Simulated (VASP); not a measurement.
# CoSi2 (Fm-3m) in VASP: notebook

The runs below take CoSi2 through single point, relaxation of cell and atoms, with PBEsol.

Everything below comes from runs of VASP 6.6.1. Logs are shortened: lines on timing, memory, paths and dates and some standing lists are left out, and cuts for length are marked.

## 1. The cell of the first run

The structure is cubic, space group Fm-3m (No. 225). Conventional cell: a = 5.312 Å, b = 5.312 Å, c = 5.312 Å, α = 90.00°, β = 90.00°, γ = 90.00°. Within 3.0 Å of Co (site symmetry m-3m) lie 8 Si at 2.30 Å. Within 3.0 Å of Si (site symmetry -43m) lie 4 Co at 2.30 Å and 6 Si at 2.66 Å.

## 2. Single point, PBEsol

Input file INCAR:

```
ALGO     = Normal         # electronic algorithm
EDIFF    = 1E-7           # SCF threshold, eV
ENCUT    = 520            # plane-wave cutoff, eV
GGA      = PS             # functional
ISIF     = 2              # what is computed and relaxed
ISMEAR   = 0              # smearing method
LASPH    = True           # aspherical terms in the spheres
LCHARG   = False          # write CHGCAR
LREAL    = False          # projectors in reciprocal space
LWAVE    = False          # write WAVECAR
NBANDS   = 16             # bands
NELM     = 100            # most SCF steps
PREC     = Accurate       # precision mode
SIGMA    = 0.05           # smearing width, eV
```

Input file KPOINTS:

```
k-points
0
Gamma
  12 12 12
```

Input file POSCAR:

```
CoSi2
1.0
    0.0000000000      2.6561265536      2.6561265536
    2.6561265536      0.0000000000      2.6561265536
    2.6561265536      2.6561265536      0.0000000000
Co Si
1 2
Direct
    0.0000000000      0.0000000000      0.0000000000
    0.2500000000      0.2500000000      0.2500000000
    0.7500000000      0.7500000000      0.7500000000
```

Potentials or basis: VASP PAW PBE potentials, release 64 (Co, Si).

Launch:

```sh
$ cat potpaw_PBE.64/Co/POTCAR potpaw_PBE.64/Si/POTCAR > POTCAR
$ mpirun -np 1 vasp_std > vasp.out
```

OUTCAR:

```text
EDIFF = 1E-7
   ENCUT = 520
   GGA = PS
   ISIF = 2
   ISMEAR = 0
   LASPH = True
   LREAL = False
   NELM = 100
   PREC = Accurate

 ion  position               nearest neighbor table
   1  0.000  0.000  0.000-   3 2.30   3 2.30   3 2.30   2 2.30   3 2.30   2 2.30   2 2.30   2 2.30

   2  0.250  0.250  0.250-   1 2.30   1 2.30   1 2.30   1 2.30   3 2.66   3 2.66   3 2.66   3 2.66
                             3 2.66   3 2.66
   3  0.750  0.750  0.750-   1 2.30   1 2.30   1 2.30   1 2.30   2 2.66   2 2.66   2 2.66   2 2.66
                             2 2.66   2 2.66

  LATTYP: Found a face centered cubic cell.
 ALAT       =     5.3122531072

  Lattice vectors:

 A1 = (   0.0000000000,   2.6561265536,   2.6561265536)
 A2 = (   2.6561265536,   0.0000000000,   2.6561265536)
 A3 = (   2.6561265536,   2.6561265536,   0.0000000000)

Analysis of symmetry for initial positions (statically):
=====================================================================
 Subroutine PRICEL returns:
 Original cell was already a primitive cell.

 Routine SETGRP: Setting up the symmetry group for a
 face centered cubic supercell.

 Subroutine GETGRP returns: Found 48 space group operations
 (whereof 48 operations were pure point group operations)
 out of a pool of 48 trial point group operations.

The static configuration has the point symmetry O_h .

Analysis of symmetry for dynamics (positions and initial velocities):
=====================================================================
 Subroutine PRICEL returns:
 Original cell was already a primitive cell.

 Routine SETGRP: Setting up the symmetry group for a
 face centered cubic supercell.

 Subroutine GETGRP returns: Found 48 space group operations
 (whereof 48 operations were pure point group operations)
 out of a pool of 48 trial point group operations.

The dynamic configuration has the point symmetry O_h .

 Subroutine INISYM returns: Found 48 space group operations
 (whereof 48 operations are pure point group operations),
 and found     1 'primitive' translations

----------------------------------------------------------------------------------------

                                     Primitive cell

  volume of cell :      37.4780

  direct lattice vectors                    reciprocal lattice vectors
     0.000000000  2.656126554  2.656126554    -0.188244043  0.188244043  0.188244043
     2.656126554  0.000000000  2.656126554     0.188244043 -0.188244043  0.188244043
     2.656126554  2.656126554  0.000000000     0.188244043  0.188244043 -0.188244043

  length of vectors
     3.756330195  3.756330195  3.756330195     0.326048246  0.326048246  0.326048246

  position of ions in fractional coordinates (direct lattice)
     0.000000000  0.000000000  0.000000000
     0.250000000  0.250000000  0.250000000
     0.750000000  0.750000000  0.750000000

  ion indices of the primitive-cell ions
   primitive index   ion index
                 1           1
                 2           2
                 3           3

----------------------------------------------------------------------------------------

 KPOINTS: k-points

Automatic generation of k-mesh.
 Grid dimensions read from file:
 generate k-points for:   12   12   12

 Generating k-lattice:

  Cartesian coordinates                     Fractional coordinates (reciprocal lattice)
    -0.015687004  0.015687004  0.015687004     0.083333333  0.000000000  0.000000000
     0.015687004 -0.015687004  0.015687004     0.000000000  0.083333333  0.000000000
     0.015687004  0.015687004 -0.015687004     0.000000000  0.000000000  0.083333333

  Length of vectors
     0.027170687  0.027170687  0.027170687

  Shift w.r.t. Gamma in fractional coordinates (k-lattice)
     0.000000000  0.000000000  0.000000000

 Subroutine IBZKPT returns following result:
 ===========================================

 Found     72 irreducible k-points:

 Following reciprocal coordinates:
            Coordinates               Weight
  0.000000  0.000000  0.000000      1.000000
  0.083333  0.000000  0.000000      8.000000
  0.166667  0.000000  0.000000      8.000000
  0.250000  0.000000  0.000000      8.000000
  0.333333  0.000000  0.000000      8.000000
  0.416667  0.000000  0.000000      8.000000
[... 16 lines left out ...]
  0.500000  0.166667  0.000000     24.000000
 -0.416667  0.166667  0.000000     24.000000
 [... further k-points ...]
   k-points           NKPTS =     72   k-points in BZ     NKDIM =     72   number of bands    NBANDS=     16
   number of dos      NEDOS =    301   number of ions     NIONS =      3
   total plane-waves  NPLWV =  21952
   dimension x,y,z NGX =    28 NGY =   28 NGZ =   28
   dimension x,y,z NGXF=    56 NGYF=   56 NGZF=   56
   ions per type =               1   2
   NGX,Y,Z   is equivalent  to a cutoff of  12.39, 12.39, 12.39 a.u.
   NGXF,Y,Z  is equivalent  to a cutoff of  24.78, 24.78, 24.78 a.u.
 SYSTEM =  unknown system
   PREC   = accura    normal or accurate (medium, high low for compatibility)
   ISTART =      0    job   : 0-new  1-cont  2-samecut
   ICHARG =      2    charge: 1-file 2-atom 10-const
   ISPIN  =      1    spin polarized calculation?
   LNONCOLLINEAR =      F non collinear calculations
   LSORBIT =      F    spin-orbit coupling
   LASPH  =      T    aspherical Exc in radial PAW
   ENCUT  =  520.0 eV  38.22 Ry    6.18 a.u.   6.98  6.98  6.98*2*pi/ulx,y,z
   NELM   =    100;   NELMIN=  2; NELMDL= -5     # of ELM steps
   EDIFF  = 0.1E-06   stopping-criterion for ELM
   LREAL  =      F    real-space projection
   EDIFFG = 0.1E-05   stopping-criterion for IOM
   NSW    =      0    number of steps for IOM
   IBRION =     -1    ionic relax: 0-MD 1-quasi-New 2-CG
   NFREE  =      0    steps in history (QN), initial steepest desc. (CG)
   ISIF   =      2    stress and relaxation
   ISYM   =      2    0-nonsym 1-usesym 2-fastsym
   POTIM  = 0.5000    time-step for ionic-motion
   TEBEG  =    0.0;   TEEND  =   0.0 temperature during run
   PSTRESS=    0.0 pullay stress
   NELECT =      17.0000    total number of electrons
   NUPDOWN=      -1.0000    fix difference up-down
   EMIN   =  10.00;   EMAX   =-10.00  energy-range for DOS
   EFERMI =   0.00;   METHOD = LEGACY
   ISMEAR =     0;   SIGMA  =   0.05  broadening in eV -4-tet -1-fermi 0-gaus
   EFERMI_NEDOS =   21; number of points for ismear=-14 and -15
   IALGO  =     38    algorithm
   IMIX   =      4    mixing-type and parameters
     AMIX     =   0.40;   BMIX     =  1.00
     AMIX_MAG =   1.60;   BMIX_MAG =  1.00
  volume/ion in A,a.u.               =      12.49        84.30
  Fermi-wavevector in a.u.,A,eV,Ry     =   1.257860  2.377011 21.527305  1.582212
  Thomas-Fermi vector in A             =   2.391498
   LORBIT       =      0    0 simple, 1 ext, 2 COOP (PROOUT), +10 PAW based schemes
   GGA     = PS    functional components
   LHFCALC =     F    Hartree Fock is set to
   AEXX    =    0.0000 exact exchange contribution
   IVDW    =     0    specifies the selected vdW correction
   LEPSILON=     F    determine dielectric tensor
   LRPA    =     F    only Hartree local field effects (RPA)
 non-spin polarized calculation
 Gauss-broadening in eV      SIGMA  =   0.05
  energy-cutoff  :      520.00
  volume of cell :       37.48
 maximum number of plane-waves:      1036
   NGX = 13   NGY = 13   NGZ = 13

 number of electron      17.0000005 magnetization

 Free energy of the ion-electron system (eV)
  ---------------------------------------------------
  ext. energy  EPLUGINS =         0.00000000
  ---------------------------------------------------
  free energy    TOTEN  =       -20.98364674 eV

  energy without entropy =      -20.98238427  energy(sigma->0) =      -20.98301551

 E-fermi :  10.3161     XC(G=0): -11.9686

 val. band max:       10.3014752256   @ k =   0.4167   0.2500   0.0833
 cond. band min:      10.3441225183   @ k =   0.4167   0.0833   0.0000
 fundamental gap:      0.0426472926
 Fermi energy:        10.3161350308

 k-point     1 :       0.0000    0.0000    0.0000
  band No.  band energies     occupation
      1      -2.9799      2.00000
      2       6.1381      2.00000
      3       6.1381      2.00000
      4       6.1381      2.00000
      5       8.3423      2.00000
      6       8.3423      2.00000
[... 8 lines left out ...]
     15      16.0957      0.00000
     16      16.0957      0.00000

 k-point     2 :       0.0833    0.0000    0.0000
  band No.  band energies     occupation
      1      -2.8723      2.00000
      2       5.8865      2.00000
      3       6.1764      2.00000
      4       6.1764      2.00000
      5       8.3093      2.00000
      6       8.3093      2.00000
[... 8 lines left out ...]
     15      15.7376      0.00000
     16      15.8951      0.00000

 k-point     3 :       0.1667    0.0000    0.0000
  band No.  band energies     occupation
      1      -2.5515      2.00000
      2       5.2071      2.00000
      3       6.2814      2.00000
      4       6.2814      2.00000
      5       8.2374      2.00000
      6       8.2374      2.00000
[... 8 lines left out ...]
     15      15.9309      0.00000
     16      16.7515      0.00000

 k-point     4 :       0.2500    0.0000    0.0000
  band No.  band energies     occupation
      1      -2.0240      2.00000
      2       4.2313      2.00000
      3       6.4209      2.00000
      4       6.4209      2.00000
      5       8.1967      2.00000
      6       8.1967      2.00000
[... 8 lines left out ...]
     15      17.0541      0.00000
     16      17.9643      0.00000
[... 324 lines left out ...]
 k-point    22 :       0.4167    0.1667    0.0000
  band No.  band energies     occupation
      1      -0.6600      2.00000
      2       2.9063      2.00000
      3       6.2306      2.00000
      4       6.4724      2.00000
      5       7.1402      2.00000
      6       8.3938      2.00000
[... 8 lines left out ...]
     15      21.0240      0.00000
     16      21.4400      0.00000

 k-point    23 :       0.5000    0.1667    0.0000
  band No.  band energies     occupation
      1       0.2616      2.00000
      2       1.7854      2.00000
      3       5.9888      2.00000
      4       6.6259      2.00000
      5       7.1675      2.00000
      6       8.3835      2.00000
[... 8 lines left out ...]
     15      21.0894      0.00000
     16      21.6760      0.00000

 k-point    24 :      -0.4167    0.1667    0.0000
  band No.  band energies     occupation
      1       0.5774      2.00000
      2       1.4313      2.00000
      3       5.7590      2.00000
      4       6.7903      2.00000
      5       7.3538      2.00000
      6       8.1761      2.00000
[... 8 lines left out ...]
     15      19.6708      0.00000
     16      20.1070      0.00000

 [... further k-points ...]

------------------------ aborting loop because EDIFF is reached ----------------------------------------

  FORCE on cell =-STRESS in cart. coord.  units (eV):
  Direction    XX          YY          ZZ          XY          YZ          ZX
  --------------------------------------------------------------------------------------
  -------------------------------------------------------------------------------------
  Total        0.0172927      0.0172927      0.0172927      0.0000000      0.0000000      0.0000000
  in kB        0.7392595      0.7392595      0.7392595      0.0000000      0.0000000      0.0000000
  external PRESSURE =       0.7392595 kB  Pullay stress =       0.0000000 kB

 VOLUME and BASIS-vectors are now :
 -----------------------------------------------------------------------------
  energy-cutoff  :      520.00
  volume of cell :       37.48
      direct lattice vectors                 reciprocal lattice vectors
     0.000000000  2.656126554  2.656126554    -0.188244043  0.188244043  0.188244043
     2.656126554  0.000000000  2.656126554     0.188244043 -0.188244043  0.188244043
     2.656126554  2.656126554  0.000000000     0.188244043  0.188244043 -0.188244043

 POSITION                                       TOTAL-FORCE (eV/Angst)
 -----------------------------------------------------------------------------------
      0.00000      0.00000      0.00000        -0.000000     -0.000000      0.000000
      1.32806      1.32806      1.32806         0.000000      0.000000      0.000000
      3.98419      3.98419      3.98419        -0.000000     -0.000000     -0.000000
 -----------------------------------------------------------------------------------
    total drift:                               -0.000000     -0.000000      0.000000

  FREE ENERGIE OF THE ION-ELECTRON SYSTEM (eV)
  ---------------------------------------------------
  free  energy   TOTEN  =       -20.9836467433 eV

  energy  without entropy=      -20.9823842717  energy(sigma->0) =      -20.98301551
```

Wall time 68 s (1 thread of Intel Xeon 8259CL, shared host); peak memory 0.18 GiB.

Results:

```
Free energy            : -20.9836 eV
Pressure               : 0.1 GPa
Band gap on the k mesh : zero (an odd number of electrons rules out a gap without spin polarisation)
```

Caveat: the PAW data sets were made with another functional, which shifts forces and pressure a little; the run has no spin polarisation. Spin polarisation is off, so any magnetic state and its effect on volume and gap are missing.

## 3. Relaxation of cell and atoms, PBEsol

This run uses another cell than the first one, of 12.90 Å³/atom.

Input file INCAR:

```
SYSTEM = CoSi2
PREC = Accurate
ENCUT = 600
EDIFF = 1E-7
ISMEAR = 0
SIGMA = 0.05
LREAL = .False.
LASPH = .True.
NELM = 60
ALGO = Normal
ISIF = 3
LWAVE = .False.
LCHARG = .False.
GGA = PS
IBRION = 2
NSW = 100
EDIFFG = -0.005
```

Input file KPOINTS:

```
regular mesh
0
Gamma
  12 12 12
  0 0 0
```

Input file POSCAR:

```
CoSi2
1.0
    0.0000000000      2.6850000000      2.6850000000
    2.6850000000      0.0000000000      2.6850000000
    2.6850000000      2.6850000000      0.0000000000
Co Si
1 2
Direct
    0.0000000000      0.0000000000      0.0000000000
    0.2500000000      0.2500000000      0.2500000000
    0.7500000000      0.7500000000      0.7500000000
```

Potentials or basis: VASP PAW PBE potentials, release 64 (Co, Si).

Launch:

```sh
$ cat potpaw_PBE.64/Co/POTCAR potpaw_PBE.64/Si/POTCAR > POTCAR
$ mpirun -np 1 vasp_std > vasp.out
```

OUTCAR:

```text
SYSTEM = CoSi2
   PREC = Accurate
   ENCUT = 600
   EDIFF = 1E-7
   ISMEAR = 0
   LREAL = .False.
   LASPH = .True.
   NELM = 60
   ISIF = 3
   GGA = PS
   IBRION = 2
   NSW = 100
   EDIFFG = -0.005

 ion  position               nearest neighbor table
   1  0.000  0.000  0.000-   3 2.33   3 2.33   3 2.33   2 2.33   3 2.33   2 2.33   2 2.33   2 2.33

   2  0.250  0.250  0.250-   1 2.33   1 2.33   1 2.33   1 2.33   3 2.69   3 2.69   3 2.69   3 2.69
                             3 2.69   3 2.69
   3  0.750  0.750  0.750-   1 2.33   1 2.33   1 2.33   1 2.33   2 2.69   2 2.69   2 2.69   2 2.69
                             2 2.69   2 2.69

  LATTYP: Found a face centered cubic cell.
 ALAT       =     5.3700000000

  Lattice vectors:

 A1 = (   0.0000000000,   2.6850000000,   2.6850000000)
 A2 = (   2.6850000000,   0.0000000000,   2.6850000000)
 A3 = (   2.6850000000,   2.6850000000,   0.0000000000)

Analysis of symmetry for initial positions (statically):
=====================================================================
 Subroutine PRICEL returns:
 Original cell was already a primitive cell.

 Routine SETGRP: Setting up the symmetry group for a
 face centered cubic supercell.

 Subroutine GETGRP returns: Found 48 space group operations
 (whereof 48 operations were pure point group operations)
 out of a pool of 48 trial point group operations.

The static configuration has the point symmetry O_h .

Analysis of symmetry for dynamics (positions and initial velocities):
=====================================================================
[... 157 lines left out ...]
  ext. energy  EPLUGINS =         0.00000000
  ---------------------------------------------------
  free energy    TOTEN  =       -20.96102810 eV

  energy without entropy =      -20.95967030  energy(sigma->0) =      -20.96034920

 E-fermi :   9.8765     XC(G=0): -11.8200

 val. band max:        9.8598834763   @ k =   0.4167   0.2500   0.0833
 cond. band min:       9.9007931211   @ k =   0.4167   0.0833   0.0000
 fundamental gap:      0.0409096448
 Fermi energy:         9.8764522482

 k-point     1 :       0.0000    0.0000    0.0000
  band No.  band energies     occupation
      1      -3.1671      2.00000
      2       5.8447      2.00000
      3       5.8447      2.00000
      4       5.8447      2.00000
      5       8.0112      2.00000
      6       8.0112      2.00000
      7      10.6046      0.00000
      8      13.2868      0.00000
      9      13.2868      0.00000
     10      13.2868      0.00000
     11      13.3162      0.00000
     12      13.3162      0.00000
[... 418 lines left out ...]
--------------------------------------- Ionic step        3  -------------------------------------------

 number of electron      17.0000001 magnetization

 Free energy of the ion-electron system (eV)
  ---------------------------------------------------
  ext. energy  EPLUGINS =         0.00000000
  ---------------------------------------------------
  free energy    TOTEN  =       -20.98390010 eV

  energy without entropy =      -20.98263577  energy(sigma->0) =      -20.98326793

 E-fermi :  10.3063     XC(G=0): -11.9654

 val. band max:       10.2916250435   @ k =   0.4167   0.2500   0.0833
 cond. band min:      10.3342896840   @ k =   0.4167   0.0833   0.0000
 fundamental gap:      0.0426646405
 Fermi energy:        10.3063379350

 k-point     1 :       0.0000    0.0000    0.0000
  band No.  band energies     occupation
      1      -2.9840      2.00000
      2       6.1315      2.00000
      3       6.1315      2.00000
      4       6.1315      2.00000
      5       8.3348      2.00000
      6       8.3348      2.00000
      7      11.3495      0.00000
      8      13.7550      0.00000
      9      13.7550      0.00000
     10      13.7550      0.00000
     11      13.8448      0.00000
     12      13.8448      0.00000
[... 375 lines left out ...]
  FREE ENERGIE OF THE ION-ELECTRON SYSTEM (eV)
  ---------------------------------------------------
  free  energy   TOTEN  =       -20.9839000953 eV

  energy  without entropy=      -20.9826357707  energy(sigma->0) =      -20.98326793

 reached required accuracy - stopping structural energy minimisation
```

It took 2.5 min on 1 thread of Intel Xeon 8259CL, shared host; peak memory 0.21 GiB.

Results:

* Free energy: -20.9839 eV
* Relaxed volume: 12.50 Å³/atom
* Relaxed cell: a = 3.757 Å, b = 3.757 Å, c = 3.757 Å, α = 60.00°, β = 60.00°, γ = 60.00°
* Space group after relaxing (to 0.1 Å): Fm-3m (No. 225)
* Energy gained by relaxing: 7.6 meV/atom
* Ionic steps: 3
* Pressure after relaxing: -0.1 GPa
* Band gap on the k mesh: zero (an odd number of electrons rules out a gap without spin polarisation)

Step by step:
```tsv
step	energy change (eV)	largest force (eV/Å)	pressure (GPa)	volume (Å³)
1	0.0000	0.0000	-5.86	38.71
2	0.0093	0.0000	7.77	36.13
3	-0.0229	0.0000	-0.06	37.50
```

Final structure:
```xyz
3
Lattice="0.0000 2.6567 2.6567 2.6567 0.0000 2.6567 2.6567 2.6567 0.0000" Properties=species:S:1:pos:R:3 pbc="T T T"
Co    0.0000    0.0000    0.0000
Si    1.3284    1.3284    1.3284
Si    3.9851    3.9851    3.9851
```

Levels at points of the mesh, in eV from the Fermi level:
```tsv
k point	band 7	band 8	band 9	band 10	band 11	band 12
(0.00, 0.00, 0.00)	1.04	3.45	3.45	3.45	3.54	3.54
(0.50, 0.00, 0.00)	-1.68	-0.46	-0.46	2.75	3.51	3.51
(0.50, 0.50, 0.00)	-2.02	-1.98	-1.37	1.69	2.90	8.63
```

Caveat: the PAW data sets were made with another functional, which shifts forces and pressure a little; the run has no spin polarisation.
